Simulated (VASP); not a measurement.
Ni:

```
Ni
1.0
    -2.19107    2.19107    1.19633
     2.19107   -2.19107    1.19633
     2.19107    2.19107   -1.19633
Ni
2
Cartesian
  0.0000 0.0000 0.0000
  0.0000 2.1911 0.5982
```

```yaml
Program: VASP 6.6.1
Task: relaxation of cell and atoms
Functional: revPBE
Potentials_or_basis: VASP PAW PBE potentials, release 64 (Ni)
Cutoff: 600 eV
k_mesh: 15 × 15 × 10
Occupations: fermi-dirac, width 0.1 eV
Spin: no spin polarisation
```

At the start: pressure 9.9 GPa; volume 11.49 Å³/atom.

Where does the relaxation end?

Over 7 steps the energy falls by 20.0 meV/atom and the volume is 12.17 Å³/atom (+6.0 %); space group I4_1/amd (No. 141, to 0.1 Å) before and after.

The path:
| step | energy change (eV) | largest force (eV/Å) | pressure (GPa) | volume (Å³) |
| --- | --- | --- | --- | --- |
| 1 | 0.0000 | 0.0008 | 9.87 | 22.97 |
| 2 | -0.0192 | 0.0002 | -5.86 | 25.41 |
| 3 | -0.0398 | 0.0002 | -0.05 | 24.33 |
| 4 | -0.0398 | 0.0002 | 0.12 | 24.30 |
| 5 | -0.0399 | 0.0001 | 0.16 | 24.30 |
| 6 | -0.0399 | 0.0000 | 0.18 | 24.30 |
| 7 | -0.0399 | 0.0000 | -0.12 | 24.34 |

Final structure:
```xyz
2
Lattice="-2.2397 2.2397 1.2137 2.2397 -2.2397 1.2137 2.2389 2.2389 -1.2137" Properties=species:S:1:pos:R:3 pbc="T T T"
Ni    4.4785   -0.0008    0.0000
Ni   -0.0004    2.2392    0.6068
```

Caveat: the PAW data sets were made with another functional, which shifts forces and pressure a little; the run has no spin polarisation.

The revPBE cell relaxation behind this (2 atoms in its input) needed 60 min on one MPI rank of virtual AMD Turin. Command: `mpirun -np 1 vasp_std > vasp.out`. The host was shared with other jobs.
